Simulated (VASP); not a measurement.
# K: single point with PBE

Crystal: K.

```
K
1.0
     0.00000    3.86436    3.86436
     3.86436    0.00000    3.86436
     3.86436    3.86436    0.00000
K
2
Direct
  0.87500 0.87500 0.87500
  0.12500 0.12500 0.12500
```

This isn't the form of K at room conditions, which is bcc.

```yaml
Program: VASP 6.6.1
Task: single point
Functional: PBE
Potentials_or_basis: VASP PAW PBE potentials, release 64 (K_sv)
Cutoff: 520 eV
k_mesh: 8 × 8 × 8
Occupations: fermi-dirac, width 0.1 eV
Spin: no spin polarisation
Dipole_correction: no
k_mesh_for_the_DOS: 12 × 12 × 12
Occupations_for_the_DOS: tetrahedron
Further_INCAR_settings: ALGO = Normal; EDIFF = 1e-06
```

| Item | Value |
| --- | --- |
| Valence electrons inside the program's atomic spheres | K 7.56 |

Levels at points of the mesh, in eV from the Fermi level:
```
           k point  band 5  band 6  band 7  band 8  band 9  band 10  band 11  band 12  band 13
(0.00, 0.00, 0.00)  -16.51  -16.17  -16.17  -16.17   -2.49     2.64     2.64     2.81     2.81
(0.50, 0.00, 0.00)  -16.52  -16.17  -16.12  -16.12   -0.53    -0.38     2.05     2.05     3.18
(0.50, 0.50, 0.00)  -16.35  -16.35  -16.08  -16.08    0.04     0.04     1.65     1.65     2.79
```

Run time: 58 s on 1 thread of Intel(R) Xeon(R) 6975P-C (Granite Rapids) (shared host), peak memory 0.28 GiB.
